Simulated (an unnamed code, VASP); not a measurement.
## ZrBiS3 in VASP and in the unnamed code

INCAR

```
ALGO = Normal
EDIFF = 1E-6
ENCUT = 500
GGA = PE
GGA_COMPAT = F
ISIF = 2
ISMEAR = 0
LASPH = T
LCHARG = F
LREAL = F
LWAVE = F
NBANDS = 56
NELM = 120
PREC = Accurate
SIGMA = 0.1
```

Contents of KPOINTS:

```
k-points
0
Gamma
  6 6 6
```

The input POSCAR:

```
ZrBiS3
1.0
    3.0778753980      1.7770121896      7.1165258503
   -3.0778753980      1.7770121896      7.1165258503
    0.0000000000     -3.5540243791      7.1165258503
Zr Bi S
2 2 6
Direct
    0.0000000000      0.0000000000      0.0000000000
    0.5000000000      0.5000000000      0.5000000000
    0.2500000000      0.2500000000      0.2500000000
    0.7500000000      0.7500000000      0.7500000000
    0.5120000000      0.9880000000      0.2500000000
    0.2500000000      0.5120000000      0.9880000000
    0.9880000000      0.2500000000      0.5120000000
    0.4880000000      0.0120000000      0.7500000000
    0.7500000000      0.4880000000      0.0120000000
    0.0120000000      0.7500000000      0.4880000000
```

Input for the unnamed code:

```yaml
crystal:
  lattice:
    - [3.077875398, 1.7770121896, 7.1165258503]
    - [-3.077875398, 1.7770121896, 7.1165258503]
    - [0.0, -3.5540243791, 7.1165258503]
  atoms:
    - { symbol: Zr, position: [0.0, 0.0, 0.0] }
    - { symbol: Zr, position: [0.5, 0.5, 0.5] }
    - { symbol: Bi, position: [0.25, 0.25, 0.25] }
    - { symbol: Bi, position: [0.75, 0.75, 0.75] }
    - { symbol: S, position: [0.512, 0.988, 0.25] }
    - { symbol: S, position: [0.25, 0.512, 0.988] }
    - { symbol: S, position: [0.988, 0.25, 0.512] }
    - { symbol: S, position: [0.488, 0.012, 0.75] }
    - { symbol: S, position: [0.75, 0.488, 0.012] }
    - { symbol: S, position: [0.012, 0.75, 0.488] }
basis:
  ecutwfc: 420
kpoints:
  mp_grid: { grid: [6, 6, 6] }
hamiltonian:
  xc: pbe
scf:
  occupations: { method: gaussian, width: 0.1 }
  lower_state_search: "off"
output:
  forces: true
  stress: true
  eigenvalues: true
```

Alike in both runs: task single point; functional PBE; k mesh 6 × 6 × 6; occupations gaussian, width 0.1 eV; no spin polarisation.

|  | VASP | unnamed code |
| --- | --- | --- |
| version | VASP 6.6.1 | unnamed code |
| potentials or method | VASP PAW PBE potentials, release 64 (Zr_sv, Bi_d, S) | scalar-relativistic, plane waves, PAW |
| plane-wave cutoff (eV) | 500 | 420 |
| valence electrons in the cell | 90 | 90 |

```csv
,VASP,unnamed code,unnamed code less VASP
gap on the k mesh at the Fermi level (eV),none,none,-
rms of the force components (eV/Å),31.339,31.497,+0.1574
```

Atom by atom the forces differ by 0.157 eV/Å (rms over components). A gap of «none» marks a metal or a gap that the smearing closes. The functional is the same, so the differences come from potentials, cutoffs and numerics.

Neither program's run includes spin-orbit coupling.

Cost of the runs:

- unnamed code: 24 s of wall time on 1 thread of a virtual AMD Turin (Zen 5), started by `dft run input.yaml --threads 1 --pin off --max-ram 2560MiB --backend cpu --events-out ev --progress --plain --runs-dir out`.

Each time is that of a single run on a host shared with other jobs, which can slow it. A time includes anything else that the run computed. The unnamed code was a development build.
